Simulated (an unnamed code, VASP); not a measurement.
**One calculation of Ba, two programs**

```
Ba
1.0
     0.00000    3.08952    3.08952
     3.08952    0.00000    3.08952
     3.08952    3.08952    0.00000
Ba
2
Direct
  0.87500 0.87500 0.87500
  0.12500 0.12500 0.12500
```

Change from the starting cell: volume scaled by 0.58, LAPW.

Alike in both runs: task single point; functional PBEsol; k mesh 9 × 9 × 9; occupations fermi-dirac, width 0.05 eV; no spin polarisation.

|  | VASP | unnamed code |
| --- | --- | --- |
| version | VASP 6.6.1 | unnamed code |
| potentials or method | VASP PAW PBE potentials, release 64 (Ba_sv), cutoff 520 eV | all-electron LAPW, scalar-relativistic |

VASP gave:

```
pressure (GPa) : 46.4
```

Question: Estimate the unnamed code's values.

Answer: Pressure (GPa): 39.0.

VASP's potentials were made for PBE, not for PBEsol. The pressures are high and differ by over a tenth, so treat them with care. The unnamed code ran all-electron here, and VASP with PAW potentials.

Spin-orbit coupling is off throughout.

Time and hardware:

- unnamed code: 16 s of wall time on 1 thread of an Arm Neoverse V1, started by `dft run input.yaml --threads 1 --pin off --max-ram 2048MiB --backend cpu --events-out ev --progress --plain --runs-dir out`.

Each time is that of a single run on a host shared with other jobs, which can slow it. A run may also have computed things that aren't shown. The unnamed code was a development build.
